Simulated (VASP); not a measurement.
Set up this calculation in VASP 6.6.1, as the native input.

- Task: single point
- Functional: r2SCAN
- Potentials or basis: VASP PAW PBE potentials, release 64 (Al, Ga_d, N)
- Cutoff: 520 eV
- k mesh: 6 × 6 × 6
- Occupations: gaussian, width 0.05 eV
- Spin: no spin polarisation
- Dipole correction: no
- Further INCAR settings: ALGO = Normal; EDIFF = 1e-06; NBANDS = 41

AlGa3N4:

```
Al Ga N
1.0
     3.79554    0.00000    0.00000
     0.00000    5.13515    0.00000
     0.00000    0.00000    4.46534
Al Ga N
1 3 4
Direct
  0.00000 0.00000 0.00000
  0.50000 0.50000 0.00000
  0.50000 0.00000 0.50000
  0.00000 0.50000 0.50000
  0.75535 0.75535 0.24465
  0.75535 0.24465 0.75535
  0.24465 0.75535 0.75535
  0.24465 0.24465 0.24465
```

This cell differs from its parent crystal: strain -0.1500 x Voigt [1, -1, 0, 0, 0, 0].

These files were run (other wordings do the same):

POSCAR

```
AlGa3N4
1.0
    3.7955427844      0.0000000000      0.0000000000
    0.0000000000      5.1351461200      0.0000000000
    0.0000000000      0.0000000000      4.4653444522
Al Ga N
1 3 4
Direct
    0.0000000000      0.0000000000      0.0000000000
    0.5000000000      0.5000000000      0.0000000000
    0.5000000000      0.0000000000      0.5000000000
    0.0000000000      0.5000000000      0.5000000000
    0.7553510553      0.7553510553      0.2446489447
    0.7553510553      0.2446489447      0.7553510553
    0.2446489447      0.7553510553      0.7553510553
    0.2446489447      0.2446489447      0.2446489447
```

INCAR.step1

```
PREC = Accurate
ENCUT = 520
ISMEAR = 0
SIGMA = 0.05
LREAL = F
LASPH = T
NELM = 100
NBANDS = 41
GGA = PE
ALGO = Normal
EDIFF = 1E-4
LWAVE = T
LCHARG = F
```

INCAR.step2

```
PREC = Accurate
ENCUT = 520
EDIFF = 1E-6
ISMEAR = 0
SIGMA = 0.05
LREAL = F
LASPH = T
NELM = 100
ALGO = Normal
ISIF = 2
LWAVE = F
LCHARG = F
METAGGA = R2SCAN
LMIXTAU = T
NBANDS = 41
ISTART = 1
```

KPOINTS

```
Automatic mesh
0
Gamma
  6 6 6
```

Potentials or basis: VASP PAW PBE potentials, release 64 (Al, Ga_d, N).

Launch:

```bash
$ cat potpaw_PBE.64/Al/POTCAR potpaw_PBE.64/Ga_d/POTCAR potpaw_PBE.64/N/POTCAR > POTCAR
$ cp INCAR.step1 INCAR
$ mpirun -np 1 vasp_std > vasp.out
$ cp INCAR.step2 INCAR
$ mpirun -np 1 vasp_std > vasp.out
```

It gave:

```json
{
  "Pressure": "0.5 GPa",
  "Largest force": "0.224 eV/Å",
  "Band gap on the k mesh": "2.04 eV"
}
```

Caveat: the cell differs from its parent crystal (strain -0.1500 x Voigt [1, -1, 0, 0, 0, 0]); the stress differs along the axes, from -29 to 16 GPa; the PAW data sets were made with another functional, which shifts forces and pressure a little.

It took 6.7 min on 1 thread of Intel(R) Xeon(R) 6975P-C (Granite Rapids) (shared host), peak memory 0.32 GiB.
